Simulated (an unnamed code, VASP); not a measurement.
**LiY in VASP and in the unnamed code**

```
Li Y
1.0
     1.70066   -6.21978    0.00000
     1.70066    6.21978    0.00000
     0.00000    0.00000    5.05240
Li Y
2 2
Cartesian
  1.7007 -5.3981 3.7893
  1.7007 5.3981 1.2631
  1.7007 -2.1401 3.7893
  1.7007 2.1401 1.2631
```

Alike in both runs: functional PBE; k mesh 6 × 6 × 4; occupations gaussian, width 0.1 eV; no spin polarisation.

The unnamed code relaxed the structure, and its values are those at the end. VASP's run is a single point on that final structure, the one shown.

|  | VASP | unnamed code |
| --- | --- | --- |
| version | VASP 6.6.1 | unnamed code |
| potentials or method | VASP PAW PBE potentials, release 64 (Li_sv, Y_sv) | scalar-relativistic, plane waves, PAW |
| plane-wave cutoff (eV) | 520 | 420 |
| valence electrons in the cell | 28 | 28 |

```tsv
	VASP	unnamed code	unnamed code less VASP
gap on the k mesh at the Fermi level (eV)	none	none	-
rms of the force components (eV/Å)	0.010	0.006	-0.0038
```

A gap of «none» marks a metal or a gap that the smearing closes.

Noted on VASP's run: the cutoff is under 1.25 times that of the potentials, so the pressure is a little rough.

Time and hardware:

|  | VASP | unnamed code |
| --- | --- | --- |
| wall time | not given | 51 s |
| run on | 1 core | 1 thread |
| processor | Intel Xeon 6975P-C (Granite Rapids) | Intel Xeon 6975P-C (Granite Rapids) |
| launch command | `mpirun -np 1 vasp_std > vasp.out` | `dft run input.yaml --threads 1 --pin off --max-ram 2560MiB --backend cpu --events-out ev --progress --plain --runs-dir out` |

Each time is that of a single run on a shared host, so it is rough. The unnamed code's time covers its whole relaxation, of 26 steps. The unnamed code was a development build.
